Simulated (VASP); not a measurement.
Wanted: the native input for a VASP 6.6.1 run.

```
Task                   : single point
Functional             : PBE
Potentials or basis    : VASP PAW PBE potentials, release 64 (B, N, Cl)
Cutoff                 : 520 eV
k mesh                 : 6 × 6 × 4
Occupations            : gaussian, width 0.1 eV
Spin                   : no spin polarisation
Dipole correction      : no
Further INCAR settings : ALGO = Normal; EDIFF = 1e-06; NBANDS = 22
```

The structure of B3N2Cl lies in POSCAR:

```
B3N2Cl
1.0
    3.4883427403      0.0000000000      0.0000000000
    0.0000000000      3.4883427403      0.0000000000
    0.0000000000      0.0000000000      5.5067777689
B N Cl
3 2 1
Direct
    0.0000000000      0.5000000000      0.8637122120
    0.5000000000      0.0000000000      0.8637122120
    0.0000000000      0.0000000000      0.6171924828
    0.0000000000      0.5000000000      0.6166436295
    0.5000000000      0.0000000000      0.6166436295
    0.5000000000      0.5000000000      0.0476746845
```

The cell was generated, and may not be a known phase.

The input as run:

INCAR

```
PREC = Accurate
ENCUT = 520
EDIFF = 1E-6
ISMEAR = 0
SIGMA = 0.1
LREAL = False
LASPH = True
NELM = 80
ALGO = Normal
ISIF = 2
LWAVE = False
LCHARG = False
GGA = PE
NBANDS = 22
```

KPOINTS

```
Automatic mesh
0
Gamma
  6 6 4
```

Potentials or basis: VASP PAW PBE potentials, release 64 (B, N, Cl).

Run with:

```console
$ cat potpaw_PBE.64/B/POTCAR potpaw_PBE.64/N/POTCAR potpaw_PBE.64/Cl/POTCAR > POTCAR
$ mpirun -np 1 vasp_std > vasp.out
```

It gave:

The pressure is 0.1 GPa, the largest force is 0.043 eV/Å and the band gap on the k mesh is zero (bands 13 and 14 overlap by 1.42 eV).

Caveat: this functional lacks dispersion, which binds layers or chains, so the pressure and a relaxed spacing across them are unreliable.

It took 21 s on 1 thread of Intel(R) Xeon(R) 6975P-C (Granite Rapids), with other jobs on the host, peak memory 0.19 GiB.
